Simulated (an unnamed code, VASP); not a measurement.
**Bi2Se3: VASP beside the unnamed code**

File INCAR:

```
SYSTEM = Bi2Se3
ALGO     = Normal         ! electronic algorithm
EDIFF    = 1E-7           ! SCF threshold, eV
ENCUT    = 520            ! plane-wave cutoff, eV
GGA      = PS             ! functional
ISIF     = 2              ! what is computed and relaxed
ISMEAR   = -1             ! smearing method
LASPH    = .TRUE.         ! aspherical terms in the spheres
LCHARG   = .FALSE.        ! write CHGCAR
LREAL    = .FALSE.        ! projectors in reciprocal space
LWAVE    = .FALSE.        ! write WAVECAR
NBANDS   = 32             ! bands
NELM     = 100            ! most SCF steps
PREC     = Accurate       ! precision mode
SIGMA    = 0.03           ! smearing width, eV
```

Contents of KPOINTS:

```
k-points
0
G
  6 6 6
  0 0 0
```

File POSCAR:

```
Bi2Se3
1.0
    2.0300693109      1.1720610631      9.5453300000
   -2.0300693109      1.1720610631      9.5453300000
    0.0000000000     -2.3441221262      9.5453300000
Bi Se
2 3
Direct
    0.4008000000      0.4008000000      0.4008000000
    0.5992000000      0.5992000000      0.5992000000
    0.0000000000      0.0000000000      0.0000000000
    0.2117000000      0.2117000000      0.2117000000
    0.7883000000      0.7883000000      0.7883000000
```

Input for the unnamed code:

```yaml
crystal:
  lattice:
    - [2.0300693109, 1.1720610631, 9.54533]
    - [-2.0300693109, 1.1720610631, 9.54533]
    - [0.0, -2.3441221262, 9.54533]
  atoms:
    - { symbol: Bi, position: [0.4008, 0.4008, 0.4008] }
    - { symbol: Bi, position: [0.5992, 0.5992, 0.5992] }
    - { symbol: Se, position: [0.0, 0.0, 0.0] }
    - { symbol: Se, position: [0.2117, 0.2117, 0.2117] }
    - { symbol: Se, position: [0.7883, 0.7883, 0.7883] }
kpoints:
  mp_grid: { grid: [6, 6, 6] }
  band_path:
    path:
      - [0.0, 0.0, 0.0]
      - [0.5, 0.5, 0.5]
      - [0.8232819156, 0.1767180844, 0.5]
      - [0.5, -0.1767180844, 0.1767180844]
      - [0.5, 0.0, 0.0]
      - [0.0, 0.0, 0.0]
      - [0.3383590422, -0.3383590422, 0.0]
      - [0.6616409578, 0.0, 0.3383590422]
      - [0.5, 0.0, 0.5]
    npoints: 5
scf:
  occupations: { method: fermi_dirac, width: 0.03 }
hamiltonian:
  xc: pbesol
  pseudopotentials: { kind: all_electron, lapw: { basis_error: 0.0005 } }
output:
  forces: true
  stress: true
  eigenvalues: true
```

Change from the starting cell: equal xx and yy strain of -2 %.

Alike in both runs: task single point; functional PBEsol; k mesh 6 × 6 × 6; occupations fermi-dirac, width 0.03 eV; no spin polarisation.

|  | VASP | unnamed code |
| --- | --- | --- |
| version | VASP 6.6.1 | unnamed code |
| potentials or method | VASP PAW PBE potentials, release 64 (Bi_d, Se), cutoff 520 eV | all-electron LAPW, scalar-relativistic |

The unnamed code gave:

```
pressure (GPa)                                                : 2.4
traceless stress, the component that is largest in VASP (GPa) : -0.55
rms of the force components (eV/Å)                            : 0.181
```

Problem. Estimate VASP's values.

Solution. Pressure (GPa): 2.5; traceless stress, the component that is largest in VASP (GPa): -0.55; rms of the force components (eV/Å): 0.189.

VASP's potentials were made for PBE, not for PBEsol. Atom by atom the forces differ by 0.009 eV/Å (rms over components). The unnamed code ran all-electron here, and VASP with PAW potentials.

Spin-orbit coupling is off throughout.

How long it took:

|  | VASP | unnamed code |
| --- | --- | --- |
| wall time | not given | 85 s |
| run on | 1 core | 2 threads |
| processor | AMD EPYC 9R45 (Zen 5) | Arm Neoverse V2 |
| launch command | `mpirun -np 1 vasp_std > vasp.out` | `dft run input.yaml --threads 2 --pin off --max-ram 8192MiB --backend cpu --events-out ev --progress --plain --runs-dir out` |

Each run was timed once on a shared host, so it is rough. A time includes anything else that the run computed. The unnamed code was a development build.
